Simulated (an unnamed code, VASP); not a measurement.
**Two plane-wave programs on Ir4Pt**

```
Ir Pt
1.0
     0.00000    3.61596    3.61596
     3.61596    0.00000    3.61596
     3.61596    3.61596    0.00000
Ir Pt
4 1
Direct
  0.12526 0.12526 0.12526
  0.12526 0.12526 0.62422
  0.12526 0.62422 0.12526
  0.62422 0.12526 0.12526
  0.75000 0.75000 0.75000
```

Alike in both runs: functional PBE; k mesh 4 × 4 × 4; occupations gaussian, width 0.2 eV; no spin polarisation.

The unnamed code relaxed the structure, and its values are those at the end. VASP's run is a single point on that final structure, the one shown.

|  | VASP | unnamed code |
| --- | --- | --- |
| version | VASP 6.6.1 | unnamed code |
| potentials or method | VASP PAW PBE potentials, release 64 (Ir, Pt) | scalar-relativistic, plane waves, PAW |
| plane-wave cutoff (eV) | 500 | 420 |
| valence electrons in the cell | 46 | 86 |

|  | VASP | unnamed code | unnamed code less VASP |
| --- | --- | --- | --- |
| gap on the k mesh at the Fermi level (eV) | none | none | - |
| pressure (GPa) | 0.4 | 0.0 | -0.31 |
| rms of the force components (eV/Å) | 0.040 | 0.044 | +0.0038 |

A gap of «none» marks a metal or a gap that the smearing closes. With one functional, cell and mesh, what is left measures potentials, basis and numerics. VASP's potentials hold 46 valence electrons a cell and the unnamed code's 86, so a difference there can come from the potentials and not from the codes.

The k mesh is coarse, so the values compare programs but aren't converged. Spin-orbit coupling is off throughout.

How long it took:

- unnamed code: 15 s of wall time on 1 thread of an Intel Xeon Platinum 8488C (Sapphire Rapids), started by `dft run input.yaml --threads 1 --pin off --max-ram 2560MiB --backend cpu --events-out ev --progress --plain --runs-dir out`.

Each run was timed once on a host shared with other jobs, which can slow it. The unnamed code's time covers its whole relaxation, of 6 steps. The unnamed code was a development build. These times show the scale of the cost.
